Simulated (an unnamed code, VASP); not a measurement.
## Two plane-wave programs on Co2F

```
CELL_PARAMETERS angstrom
0.00000 2.66124 2.66124
2.66124 0.00000 2.66124
2.66124 2.66124 0.00000
ATOMIC_POSITIONS crystal
Co 0.25000 0.25000 0.25000
Co 0.75000 0.75000 0.75000
F 0.00000 0.00000 0.00000
```

Alike in both runs: functional PBE; k mesh 6 × 6 × 6; occupations gaussian, width 0.1 eV; collinear spin.

The unnamed code relaxed the structure, and its values are those at the end. VASP's run is a single point on that final structure, the one shown.

|  | VASP | unnamed code |
| --- | --- | --- |
| version | VASP 6.6.1 | unnamed code |
| potentials or method | VASP PAW PBE potentials, release 64 (Co, F) | scalar-relativistic, plane waves, PAW |
| plane-wave cutoff (eV) | 520 | 420 |
| valence electrons in the cell | 25 | 41 |

```csv
,VASP,unnamed code,unnamed code less VASP
gap on the k mesh at the Fermi level (eV),none,none,-
pressure (GPa),-0.6,0.1,+0.64
net moment per atom (μB),1.39,1.41,+0.020
size of the moment on the site where the two differ most (μB),0.08,0.08,+0.003
```

Site moments also hang on the region over which each program counts them. A gap of «none» marks a metal or a gap that the smearing closes. VASP's potentials hold 25 valence electrons a cell and the unnamed code's 41, so a difference there can come from the potentials and not from the codes.

How long it took:

|  | unnamed code | VASP |
| --- | --- | --- |
| wall time | 21 s | not given |
| run on | 1 thread | 1 core |
| processor | Arm Neoverse V1 | AMD EPYC 9R45 (Zen 5) |
| launch command | `dft run input.yaml --threads 1 --pin off --max-ram 2560MiB --backend cpu --events-out ev --progress --plain --runs-dir out` | `mpirun -np 1 vasp_std > vasp.out` |

Each time is that of a single run on a shared host, so it is rough. The unnamed code's time covers its whole relaxation, of 8 steps. The unnamed code was a development build.
